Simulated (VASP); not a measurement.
Here is a VASP 6.6.1 calculation.

INCAR

```
SYSTEM = Sn4HO8
PREC = Accurate
ENCUT = 520
EDIFF = 1E-6
ISMEAR = 0
SIGMA = 0.05
LREAL = Auto
LASPH = .TRUE.
NELM = 60
ALGO = Normal
ISIF = 2
LWAVE = .FALSE.
LCHARG = .FALSE.
GGA = PE
NBANDS = 124
```

File KPOINTS:

```
regular mesh
0
G
  2 2 1
  0 0 0
```

POSCAR

```
Sn4HO8
1.0
    6.7005440000      0.0000000000      0.0000000000
    0.0000000000      6.3730000000      0.0000000000
    0.0000000000      0.0000000000     18.4039890000
Sn O H
8 16 2
Direct
    0.0000000000      0.0000000000      0.0543360464
    0.5000000000      0.2500000000      0.0543360464
    0.5018661171      0.0000100424      0.2545641056
    0.0003968335      0.2404556724      0.2404279855
    0.0000000000      0.5000000000      0.0543360464
    0.5000000000      0.7500000000      0.0543360464
    0.5085769155      0.5009466499      0.2477872596
    0.0000092530      0.7604348031      0.2404835169
    0.0061209955      0.0005686490      0.1622704187
    0.1934999606      0.2500000000      0.0543360464
    0.5000000000      0.0000000000      0.1247857190
    0.8065000394      0.2500000000      0.0543360464
    0.5066718463     -0.0065333438      0.3613885555
    0.6968050654      0.2484004394      0.2318263720
    0.9999849266      0.0005760239      0.3098519566
    0.3063633341      0.2570039228      0.2393366460
    0.0011396090      0.5000715519      0.1697377672
    0.1934999606      0.7500000000      0.0543360464
    0.5000000000      0.5000000000      0.1247857190
    0.8065000394      0.7500000000      0.0543360464
    0.5913145261      0.5055441707      0.3544280536
    0.6969968409      0.7527975836      0.2304293379
    0.9817586453      0.5015120038      0.3277524780
    0.3057633828      0.7438117056      0.2382601946
    0.7853236991      0.5023593284      0.3542183165
    1.0888314441      0.5033849051      0.3644169207
```

Potentials or basis: VASP PAW PBE potentials, release 64 (Sn_d, O, H).

Launch:

```sh
$ cat potpaw_PBE.64/Sn_d/POTCAR potpaw_PBE.64/O/POTCAR potpaw_PBE.64/H/POTCAR > POTCAR
$ mpirun -np 1 vasp_std > vasp.out
```

**Question.** What does it give for the largest force?

**Answer.** 2.774 eV/Å.

**Question.** What does it give for the band gap on the k mesh?

**Answer.** Zero (bands 105 and 106 overlap by 0.06 eV).

Forces in eV/Å, atoms in the order of the input:
```
Sn   0.006  0.000  1.780
Sn   0.007  0.015  0.784
Sn   0.080  0.006 -0.163
Sn   0.037  0.176  0.210
Sn   0.008  0.002  2.749
Sn   0.009 -0.015  0.791
Sn   0.204  0.001 -0.052
Sn   0.037 -0.177  0.189
O    0.105  0.001  0.093
O   -0.807  0.187 -1.329
O   -0.113  0.029 -0.259
O    0.823  0.145 -1.307
O    0.083 -0.008  0.113
O   -0.005 -0.060 -0.148
O    0.028 -0.009  0.166
O    0.143  0.104  0.190
O    0.030 -0.001 -0.058
O   -0.813 -0.182 -1.324
O   -0.044 -0.016 -0.211
O    0.831 -0.142 -1.305
O    2.328 -0.064  0.091
O   -0.004  0.059 -0.150
O   -0.152 -0.003 -0.490
O    0.147 -0.104  0.193
H   -2.746  0.070 -0.391
H   -0.222 -0.013 -0.162
```

Caveat: the k points lie up to 0.49 Å⁻¹ apart; there is no dipole correction, which matters where the two faces differ; spin-orbit coupling is left out, which moves the levels of the heavy elements.

The PBE single point behind this (26 atoms in its input) took 32 min on one MPI rank of Intel Xeon (Emerald Rapids). The host was shared with other jobs, which can slow a run.
